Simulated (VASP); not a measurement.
Write the native input for VASP 6.6.1 that does the following.

* Task: electric field gradients
* Functional: PBEsol
* Potentials or basis: VASP PAW PBE potentials, release 64 (V_sv, Cl, O)
* Cutoff: 520 eV
* k mesh: 8 × 8 × 8
* Occupations: fermi-dirac, width 0.03 eV
* Spin: collinear spin, ferromagnetic start
* Starting moments: [1.5, 0.0, 0.0, 0.0] μB
* Dipole correction: no
* Further INCAR settings: ALGO = Normal; EDIFF = 1e-08; NBANDS = 28

The structure of VCl2O lies in POSCAR:

```
VCl2O
1.0
   -1.7589440000      1.8210800000      6.5445490000
    1.7589440000     -1.8210800000      6.5445490000
    1.7589440000      1.8210800000     -6.5445490000
V Cl O
1 2 1
Direct
    0.5000000000      0.0000000000      0.5000000000
    0.6271820000      0.6271820000      0.0000000000
    0.3728180000      0.3728180000      0.0000000000
    0.0000000000      0.0000000000      0.0000000000
```

The input as run:

INCAR

```
SYSTEM = VCl2O
PREC = Accurate
ENCUT = 520
EDIFF = 1E-8
ISMEAR = -1
SIGMA = 0.03
LREAL = .False.
LASPH = .True.
NELM = 150
ALGO = Normal
ISIF = 2
LWAVE = .False.
LCHARG = .False.
ISPIN = 2
MAGMOM = 1.5 0 0 0
LORBIT = 11
LMAXMIX = 4
GGA = PS
LEFG = .True.
NBANDS = 28
```

KPOINTS

```
regular mesh
0
Gamma
  8 8 8
  0 0 0
```

Potentials or basis: VASP PAW PBE potentials, release 64 (V_sv, Cl, O).

Launch:

```bash
$ cat potpaw_PBE.64/V_sv/POTCAR potpaw_PBE.64/Cl/POTCAR potpaw_PBE.64/O/POTCAR > POTCAR
$ mpirun -np 1 vasp_std > vasp.out
```

Results of the run:

```
Pressure                                              : -5.1 GPa
Largest force                                         : 0.538 eV/Å
Band gap on the k mesh                                : zero (filled and empty bands overlap)
Net moment                                            : 1.00 μB per cell
Site moments                                          : V +1.07; Cl -0.02; O -0.11 μB
Largest electric field gradient by atom               : V -99.2; Cl -122.7; O -13.3 V/Å²
Valence electrons inside the program's atomic spheres : V 11.42; Cl 5.07; O 4.98
```

Caveat: the cell stands under tension; without QUAD_EFG the Cq values of the log hold for a quadrupole moment of 1 mb, not for the nuclei; the PAW data sets were made with another functional, which shifts forces and pressure a little; semilocal functionals often make such compounds metallic where correlation or magnetic order opens a gap, which also shifts bond lengths.

Run time: 38 min on 1 thread of Intel Xeon 8481C, with other jobs on the host, peak memory 0.75 GiB.
